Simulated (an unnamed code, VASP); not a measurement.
Ga2SeS: VASP beside the unnamed code

```xyz
8
Lattice="3.6247 0.0000 0.0000 -1.8124 3.1391 0.0000 0.0000 0.0000 15.4839" Properties=species:S:1:pos:R:3 pbc="T T T"
Ga   -0.2000    2.0919    4.9573
Ga    2.0124    1.1531   10.5266
Ga    2.0021    1.0423   12.9332
Ga   -0.1897    2.0927    2.5507
Se    1.6138    1.0475    6.1602
Se    0.1985    1.9983    9.3237
S     0.1873    2.1012   13.9684
S     1.6250    1.0462    1.5154
```

Change from the starting cell: mode 4 frozen in at -0.200 Å and mode 16 at +0.107 Å (largest displacements).

Alike in both runs: task single point; functional LDA; k mesh 9 × 9 × 2; occupations gaussian, width 0.05 eV; no spin polarisation.

|  | VASP | unnamed code |
| --- | --- | --- |
| version | VASP 6.6.1 | unnamed code |
| potentials or method | VASP PAW LDA potentials, release 64 (Ga_d, Se, S), cutoff 500 eV | scalar-relativistic, plane waves, PAW |
| valence electrons in the cell | 76 | 96 |

|  | VASP | unnamed code | unnamed code less VASP |
| --- | --- | --- | --- |
| gap on the k mesh at the Fermi level (eV) | 1.12 | 1.13 | +0.002 |
| least direct gap on the mesh (eV) | 1.21 | 1.19 | -0.020 |
| pressure (GPa) | 0.5 | 0.3 | -0.17 |
| traceless stress, the component that is largest in VASP (GPa) | -1.14 | -1.12 | +0.018 |
| rms of the force components (eV/Å) | 0.314 | 0.306 | -0.0077 |

LDA's correlation is that of Perdew and Zunger in VASP and of Perdew and Wang (1992) in the unnamed code. Atom by atom the forces differ by 0.017 eV/Å (rms over components). VASP's potentials hold 76 valence electrons a cell and the unnamed code's 96, so a difference there can come from the potentials and not from the codes.

Run times:

- unnamed code: 21 s of wall time on 2 threads of an Intel Xeon 6975P-C (Granite Rapids), started by `dft run input.yaml --threads 2 --pin off --max-ram 4096MiB --backend cpu --events-out ev --progress --plain --runs-dir out`.

Each time is that of a single run on a host shared with other jobs, which can slow it. A time includes anything else that the run computed. The unnamed code was a development build. These times show the scale of the cost.
